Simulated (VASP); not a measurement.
## VN2: single point with PBEsol

Crystal: VN2.

```
V N
1.0
    -2.19202    2.19918    2.48066
     2.15573   -2.21829    2.46583
     2.16030    2.18657   -2.49716
V N
2 4
Direct
  0.21657 0.22596 0.95640
  0.73531 0.74276 0.97803
  0.10909 0.61171 0.71499
  0.62785 0.88406 0.49312
  0.86686 0.35896 0.24898
  0.36632 0.10696 0.49915
```

```
Program             : VASP 6.6.1
Task                : single point
Functional          : PBEsol
Potentials or basis : VASP PAW PBE potentials, release 64 (V_sv, N)
Cutoff              : 520 eV
k mesh              : 2 × 2 × 2
Occupations         : gaussian, width 0.1 eV
Spin                : no spin polarisation
```

```
Pressure               : -11.1 GPa
Largest force          : 2.275 eV/Å
Band gap on the k mesh : zero (bands 23 and 24 overlap by 0.28 eV)
```

Forces on the atoms (eV/Å):
```
V    1.337  1.500 -0.310
V   -0.266  1.241  0.510
N   -0.197 -0.222 -0.371
N    0.165 -1.760 -1.432
N    0.174 -0.490  0.448
N   -1.213 -0.269  1.154
```

Stress tensor (GPa, compression positive):
```
-15.87   1.09   0.05
  1.09 -15.89   1.36
  0.05   1.36  -1.40
```

Levels at points of the mesh, in eV from the Fermi level:
```
           k point  band 19  band 20  band 21  band 22  band 23  band 24  band 25  band 26  band 27  band 28
(0.00, 0.00, 0.00)    -3.36    -3.20    -2.73    -2.70    -2.30     0.80     0.90     0.95     1.62     1.86
(0.50, 0.00, 0.00)    -3.69    -3.30    -3.19    -2.77    -0.05     0.20     0.57     0.91     1.12     1.46
(0.00, 0.50, 0.00)    -3.73    -3.24    -3.16    -2.96     0.03     0.24     0.51     0.90     1.02     1.56
(0.50, 0.50, 0.00)    -4.79    -4.09    -2.98    -2.79    -1.46    -0.14     0.75     1.14     1.85     2.27
(0.00, 0.00, 0.50)    -4.97    -4.16    -2.58    -2.39    -1.53     0.07     0.84     1.07     1.79     2.12
(0.50, 0.00, 0.50)    -3.59    -3.28    -3.13    -2.84    -0.29     0.21     0.61     0.86     1.06     1.50
(0.00, 0.50, 0.50)    -3.71    -3.51    -3.25    -3.07     0.14     0.23     0.57     0.64     1.11     1.23
(0.50, 0.50, 0.50)    -4.47    -2.34    -1.93    -0.40    -0.34    -0.02     0.09     0.33     1.45     2.12
```

Wall time 15 s on 1 thread of AMD EPYC 9R45 96-Core Processor (Zen 5), on a shared host, peak memory 0.13 GiB.

Caveat: the k points lie up to 0.97 Å⁻¹ apart; the PAW data sets were made with another functional, which shifts forces and pressure a little; the run has no spin polarisation. With open d or f shells a metallic result of PBEsol can be an artefact of self-interaction; +U or a hybrid may open a gap.
